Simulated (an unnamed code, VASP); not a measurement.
One calculation of BN, two programs

INCAR

```
PREC = Accurate ; ENCUT = 520
EDIFF = 1E-6 ; ISMEAR = 0
SIGMA = 0.05 ; LREAL = F
LASPH = T ; NELM = 60
ALGO = Normal ; ISIF = 2
LWAVE = F ; LCHARG = T
GGA = PS ; LELF = T
LVHAR = T ; NBANDS = 26
```

File KPOINTS:

```
Automatic mesh
0
Gamma
  6 6 10
```

File POSCAR:

```
BN
1.0
    4.2993000000      0.0000000000      0.0000000000
    0.0000000000      4.2993000000      0.0000000000
    0.0000000000      0.0000000000      2.4619000000
B N
4 4
Direct
    0.1741337327      0.8258662673      0.5000000000
    0.3258662673      0.3258662673      0.0000000000
    0.6741337327      0.6741337327      0.0000000000
    0.8258662673      0.1741337327      0.5000000000
    0.8123909516      0.8123909516      0.5000000000
    0.3123909516      0.6876090484      0.0000000000
    0.6876090484      0.3123909516      0.0000000000
    0.1876090484      0.1876090484      0.5000000000
```

Input for the unnamed code:

```yaml
crystal:
  lattice:
    - [4.2993, 0.0, 0.0]
    - [0.0, 4.2993, 0.0]
    - [0.0, 0.0, 2.4619]
  atoms:
    - { symbol: B, position: [0.1741337327, 0.8258662673, 0.5] }
    - { symbol: B, position: [0.3258662673, 0.3258662673, 0.0] }
    - { symbol: B, position: [0.6741337327, 0.6741337327, 0.0] }
    - { symbol: B, position: [0.8258662673, 0.1741337327, 0.5] }
    - { symbol: "N", position: [0.8123909516, 0.8123909516, 0.5] }
    - { symbol: "N", position: [0.3123909516, 0.6876090484, 0.0] }
    - { symbol: "N", position: [0.6876090484, 0.3123909516, 0.0] }
    - { symbol: "N", position: [0.1876090484, 0.1876090484, 0.5] }
basis:
  ecutwfc: 520.0
kpoints:
  mp_grid: { grid: [6, 6, 10] }
hamiltonian:
  xc: pbesol
  pseudopotentials: { kind: paw, paw: { folder: soft_1 } }
scf:
  occupations: { method: gaussian, width: 0.05 }
output:
  forces: true
  stress: true
  eigenvalues: true
```

Alike in both runs: task single point; functional PBEsol; k mesh 6 × 6 × 10; occupations gaussian, width 0.05 eV; no spin polarisation.

|  | VASP | unnamed code |
| --- | --- | --- |
| version | VASP 6.6.1 | unnamed code |
| potentials or method | VASP PAW PBE potentials, release 64 (B, N) | scalar-relativistic, plane waves, PAW |
| plane-wave cutoff (eV) | 520 | 520 |
| valence electrons in the cell | 32 | 32 |

VASP gave:

```
gap on the k mesh at the Fermi level (eV) : 4.52
least direct gap on the mesh (eV)         : 5.75
rms of the force components (eV/Å)        : 0.052
```

Problem. What did the unnamed code give for the same quantities?

Solution. gap on the k mesh at the Fermi level (eV): 4.54; least direct gap on the mesh (eV): 5.76; rms of the force components (eV/Å): 0.052.

VASP's potentials were made for PBE, not for PBEsol, and the unnamed code warns of the same on its side. Atom by atom the forces differ by 0.003 eV/Å (rms over components). With one functional, cell and mesh, what is left measures potentials, basis and numerics.

How long it took:

- unnamed code: 5.1 s of wall time on 2 threads of an Arm Neoverse N1, started by `dft run input.yaml --threads 2 --pin off --max-ram 4096MiB --backend cpu --events-out ev --progress --plain --runs-dir out`.

Each time is that of a single run on a host shared with other jobs, which can slow it. A time includes anything else that the run computed. The unnamed code was a development build. These times show the scale of the cost.
